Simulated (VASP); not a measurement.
An input for VASP 6.6.1 (SiO2):

The input INCAR:

```
PREC = Accurate
ENCUT = 520
EDIFF = 1E-7
ISMEAR = 0
SIGMA = 0.1
LREAL = False
LASPH = True
NELM = 100
ALGO = Normal
ISIF = 2
LWAVE = False
LCHARG = False
LDIPOL = True
IDIPOL = 3
DIPOL = 0.5 0.5 0.290
GGA = PE
NBANDS = 15
```

File KPOINTS:

```
regular mesh
0
Gamma
  8 8 1
```

POSCAR

```
SiO2
1.0
    2.6981621093     -0.0215329835      0.0000000000
   -1.3303791416      2.3476324247      0.0000000000
    0.0000000000      0.0000000000     27.6049331200
Si O
1 2
Direct
    0.0000000000      0.0000000000      0.2898032741
    0.3333372980      0.6666835824      0.2566297538
    0.6666627020      0.3333164176      0.3229767944
```

Potentials or basis: VASP PAW PBE potentials, release 64 (Si, O).

The run is started by

```console
$ cat potpaw_PBE.64/Si/POTCAR potpaw_PBE.64/O/POTCAR > POTCAR
$ mpirun -np 1 vasp_std > vasp.out
```

Question: Does this run start?

Answer: The run stopped without a result. It printed:

OUTCAR:

```text
PREC = Accurate
   ENCUT = 520
   EDIFF = 1E-7
   ISMEAR = 0
   LREAL = False
   LASPH = True
   NELM = 100
   ISIF = 2
   GGA = PE

[... 100 lines left out ...]
|     E        R     R  R     R  O     O  R     R     ###     ###     ###     |
|     EEEEE    RRRRRR   RRRRRR   O     O  RRRRRR       #       #       #      |
|     E        R   R    R   R    O     O  R   R                               |
|     E        R    R   R    R   O     O  R    R      ###     ###     ###     |
|     EEEEEEE  R     R  R     R  OOOOOOO  R     R     ###     ###     ###     |
|                                                                             |
|     IBZKPT: not all point group operations associated with the symmetry     |
|     operators of the crystalline lattice are members of the point group     |
|     of the reciprocal lattice.                                              |
|                                                                             |
|       ---->  I REFUSE TO CONTINUE WITH THIS SICK JOB ... BYE!!! <----       |
|                                                                             |
 -----------------------------------------------------------------------------
```

On the terminal:

```text
POSCAR found type information on POSCAR SiO
 POSCAR found :  2 types and       3 ions
[... 43 lines left out ...]

1
```

Timing: the PBE single point behind this (3 atoms in its input) lasted 0.4 s of wall time on one MPI rank of Intel Xeon 6975P-C (Granite Rapids). The host was shared, so the time is rough.
